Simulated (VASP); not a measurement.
A run of VASP 6.6.1:

The input INCAR:

```
PREC     = Accurate       # precision mode
ENCUT    = 500            # plane-wave cutoff, eV
EDIFF    = 1E-6           # SCF threshold, eV
ISMEAR   = 0              # smearing method
SIGMA    = 0.2            # smearing width, eV
LREAL    = False          # projectors in reciprocal space
LASPH    = True           # aspherical terms in the spheres
NELM     = 120            # most SCF steps
ALGO     = Normal         # electronic algorithm
ISIF     = 2              # what is computed and relaxed
LWAVE    = False          # write WAVECAR
LCHARG   = False          # write CHGCAR
GGA      = PE             # functional
NBANDS   = 38             # bands
GGA_COMPAT= False
```

Contents of KPOINTS:

```
regular mesh
0
Gamma
  5 5 2
```

The input POSCAR:

```
Sn4P
1.0
    4.0243475915      0.0000000000      0.0000000000
   -2.0121737958      3.4851872479      0.0000000000
    0.0000000000      0.0000000000      9.5702728727
Sn P
4 1
Direct
    0.6666666667      0.3333333333      0.8375349734
    0.3333333333      0.6666666667      0.1624650266
    0.6666666667      0.3333333333      0.3997695630
    0.3333333333      0.6666666667      0.6002304370
    0.0000000000      0.0000000000      0.0000000000
```

Potentials or basis: VASP PAW PBE potentials, release 64 (Sn_d, P).

Launch:

```console
$ cat potpaw_PBE.64/Sn_d/POTCAR potpaw_PBE.64/P/POTCAR > POTCAR
$ mpirun -np 1 vasp_std > vasp.out
```

Hardware: 1 thread of Intel Xeon 8481C, on a shared host.

Task: How long does it take, and how much memory?

Result: It took 64 s on 1 thread of Intel Xeon 8481C, with other jobs on the host, peak memory 0.24 GiB. Counts: scf iterations 13, k points 10.
